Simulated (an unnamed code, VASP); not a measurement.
## One calculation of Pd, two programs

```
CELL_PARAMETERS angstrom
2.76970 0.00000 0.00000
0.00000 2.76970 0.00000
0.00000 0.00000 3.91946
ATOMIC_POSITIONS crystal
Pd 0.00000 0.00000 0.00000
Pd 0.50000 0.50000 0.50000
```

Alike in both runs: task single point; functional BLYP; k mesh 18 × 18 × 13; occupations fermi-dirac, width 0.05 eV; collinear spin.

```csv
,VASP,unnamed code
version,VASP 6.6.1,unnamed code
potentials or method,"VASP PAW PBE potentials, release 64 (Pd)","plane waves (420 eV) with PAW, scalar-relativistic"
plane-wave cutoff (eV),520,420
valence electrons in the cell,20,36
```

```csv
,VASP,unnamed code,unnamed code less VASP
pressure (GPa),14.4,14.0,-0.38
net moment per atom (μB),0.00,0.00,0.000
```

VASP's potentials were made for PBE, not for BLYP. With one functional, cell and mesh, what is left measures potentials, basis and numerics. VASP's potentials hold 20 valence electrons a cell and the unnamed code's 36, so a difference there can come from the potentials and not from the codes. The unnamed code's warnings: seeded moment not kept.
